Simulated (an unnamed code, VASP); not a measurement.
## Cu3W2 in VASP and in the unnamed code

File INCAR:

```
PREC     = Accurate       # precision mode
ENCUT    = 820            # plane-wave cutoff, eV
EDIFF    = 1E-6           # SCF threshold, eV
ISMEAR   = 0              # smearing method
SIGMA    = 0.1            # smearing width, eV
LREAL    = False          # projectors in reciprocal space
LASPH    = True           # aspherical terms in the spheres
NELM     = 120            # most SCF steps
ALGO     = Normal         # electronic algorithm
ISIF     = 2              # what is computed and relaxed
LWAVE    = False          # write WAVECAR
LCHARG   = False          # write CHGCAR
GGA      = PE             # functional
NBANDS   = 50             # bands
GGA_COMPAT= False
```

The input KPOINTS:

```
regular mesh
0
Gamma
  6 6 2
```

Contents of POSCAR:

```
Cu3W2
1.0
    3.3382495100      0.0000000000      0.0000000000
    0.0000000000      3.3382495100      0.0000000000
    0.0000000000      0.0000000000      8.0491516800
Cu W
3 2
Direct
    0.0000000000      0.0000000000      0.5000000000
    0.5000000000      0.5000000000      0.6024216000
    0.5000000000      0.5000000000      0.3975784000
    0.0000000000      0.0000000000      0.0000000000
    0.5000000000      0.5000000000      0.0000000000
```

Input for the unnamed code:

```yaml
crystal:
  lattice:
    - [3.33824951, 0.0, 0.0]
    - [0.0, 3.33824951, 0.0]
    - [0.0, 0.0, 8.04915168]
  atoms:
    - { symbol: Cu, position: [0.0, 0.0, 0.5] }
    - { symbol: Cu, position: [0.5, 0.5, 0.6024216] }
    - { symbol: Cu, position: [0.5, 0.5, 0.3975784] }
    - { symbol: W, position: [0.0, 0.0, 0.0] }
    - { symbol: W, position: [0.5, 0.5, 0.0] }
basis:
  ecutwfc: 420
kpoints:
  mp_grid: { grid: [6, 6, 2] }
hamiltonian:
  xc: pbe
scf:
  occupations: { method: gaussian, width: 0.1 }
  lower_state_search: "off"
output:
  forces: true
  stress: true
  eigenvalues: true
```

Alike in both runs: task single point; functional PBE; k mesh 6 × 6 × 2; occupations gaussian, width 0.1 eV; no spin polarisation.

|  | VASP | unnamed code |
| --- | --- | --- |
| version | VASP 6.6.1 | unnamed code |
| potentials or method | VASP PAW PBE potentials, release 64 (Cu_sv_GW, W_sv) | scalar-relativistic, plane waves, PAW |
| plane-wave cutoff (eV) | 820 | 420 |
| valence electrons in the cell | 85 | 85 |

```tsv
	VASP	unnamed code	unnamed code less VASP
gap on the k mesh at the Fermi level (eV)	none	none	-
rms of the force components (eV/Å)	8.505	8.111	-0.3937
```

Atom by atom the forces differ by 0.394 eV/Å (rms over components). A gap of «none» marks a metal or a gap that the smearing closes.

The k mesh is coarse, so the values compare programs but aren't converged. Neither program's run includes spin-orbit coupling.

Run times:

- unnamed code: 8.3 s of wall time on 1 thread of an Intel Xeon at 2.5 GHz (Skylake/Cascade Lake), started by `dft run input.yaml --threads 1 --pin off --max-ram 2560MiB --backend cpu --events-out ev --progress --plain --runs-dir out`.

Each time is that of a single run on a host shared with other jobs, which can slow it. A time includes anything else that the run computed. The unnamed code was a development build.
